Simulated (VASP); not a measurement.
Wanted: the native input for a VASP 6.6.1 run.

```yaml
Task: single point
Functional: PBE
Potentials_or_basis: VASP PAW PBE potentials, release 64 (B, P, Cu)
Cutoff: 520 eV
k_mesh: 1 × 1 × 1
Occupations: fermi-dirac, width 0.01 eV
Spin: collinear spin
Fixed_moment: 1 μB
Dipole_correction: no
Further_INCAR_settings: LREAL = Auto; ALGO = Normal; EDIFF = 1e-06; NBANDS = 96
```

The structure of CuB16P16 (a cell with a defect) lies in POSCAR:

```
CuB16P16
1.0
   -4.5480984000      4.5480984000     -4.5480984000
    4.5480984000      4.5480984000      4.5480984000
    4.5480984000     -4.5480984000     -4.5480984000
B P Cu
16 16 1
Direct
   -0.0035607757     -0.0037544779     -0.0001176879
   -0.0035231852      0.2495303821      0.7466095046
    0.0032218303      0.4996293131      0.5032874790
    0.0031989054      0.7528804415      0.2499712739
    0.2498220938     -0.0037080180      0.7465654603
    0.2464879537      0.2462857556      0.4999318552
    0.2404888959      0.4996920118      0.2499361986
    0.2465388090      0.7497477061     -0.0033723491
    0.4998551234      0.0030682446      0.5032973838
    0.4998222428      0.2403056729      0.2499994971
    0.4998403995      0.4996599226     -0.0094869582
    0.4998194417      0.7528845381      0.7533034609
    0.7531904606      0.0030704068      0.2499637039
    0.7498678957      0.2462847830     -0.0034053607
    0.7532279570      0.4996859771      0.7533413451
    0.7592098690      0.7590204049      0.5092761004
    0.0037277280      0.0034546047      0.7538096201
   -0.0001339471      0.2496608125      0.5000217617
   -0.0040585494      0.4995605931      0.2499330659
   -0.0001231697      0.7496826201      0.0000375729
    0.2498157119     -0.0003761403      0.4999150651
    0.2393398850      0.2392102940      0.2499031357
    0.2393819477      0.4996722537     -0.0105580695
    0.2498429342      0.7496646311      0.7499283630
    0.4998541379     -0.0042221340      0.2499541295
    0.4998517079      0.2392002620     -0.0104840912
    0.4998371052      0.4995572163      0.7459901952
    0.4998662246      0.7601606987      0.5104534662
    0.7498098930     -0.0003877960     -0.0000862347
    0.7498793274      0.2496873333      0.7499704508
    0.7603172711      0.4996637243      0.5104059527
    0.7602897775      0.7601216208      0.2498927277
    0.4998319009      0.4996912135      0.2498939875
```

The input as run:

INCAR

```
SYSTEM = CuB16P16
  PREC = Accurate
  ENCUT = 520
  EDIFF = 1E-6
  ISMEAR = -1
  SIGMA = 0.01
  LREAL = Auto
  LASPH = .TRUE.
  NELM = 200
  ALGO = Normal
  ISIF = 2
  LWAVE = .FALSE.
  LCHARG = .FALSE.
  ISPIN = 2
  MAGMOM = 0.01 0.01 0.01 0.01 0.01 0.01 0 0.01 0.01 0 0 0.01 0.01 0.01 0.01 0 0.02 0.01 0.02 0.01 0.01 0.01 0.01 0.01 0.02 0.01 0.02 0.01 0.01 0.01 0.01 0.01 0.04
  LORBIT = 11
  NUPDOWN = 1.0
  LMAXMIX = 4
  GGA = PE
  NBANDS = 96
  GGA_COMPAT = .FALSE.
```

KPOINTS

```
regular mesh
0
G
  1 1 1
  0 0 0
```

Potentials or basis: VASP PAW PBE potentials, release 64 (B, P, Cu).

Launch:

```console
$ cat potpaw_PBE.64/B/POTCAR potpaw_PBE.64/P/POTCAR potpaw_PBE.64/Cu/POTCAR > POTCAR
$ mpirun -np 1 vasp_gam > vasp.out
```

It gave:

| Item | Value |
| --- | --- |
| Pressure | 6.4 GPa |
| Largest force | 0.014 eV/Å |
| Net moment | 1.00 μB per cell |
| Site moments | B +0.00; P +0.03, +0.00, +0.01 (each value once); Cu +0.10 μB |
| Valence electrons inside the program's atomic spheres | B 1.97, 1.91 (each value once); P 2.58, 2.56 (each value once); Cu 10.46 |

Caveat: the k points lie up to 0.98 Å⁻¹ apart, too coarse for converged energies, forces and pressures; the total moment is fixed, so each spin has its own Fermi level and the state may be an excited one.

Wall time 6.9 min on 1 thread of Intel(R) Xeon(R) Processor (Emerald Rapids), on a shared host, peak memory 0.63 GiB.
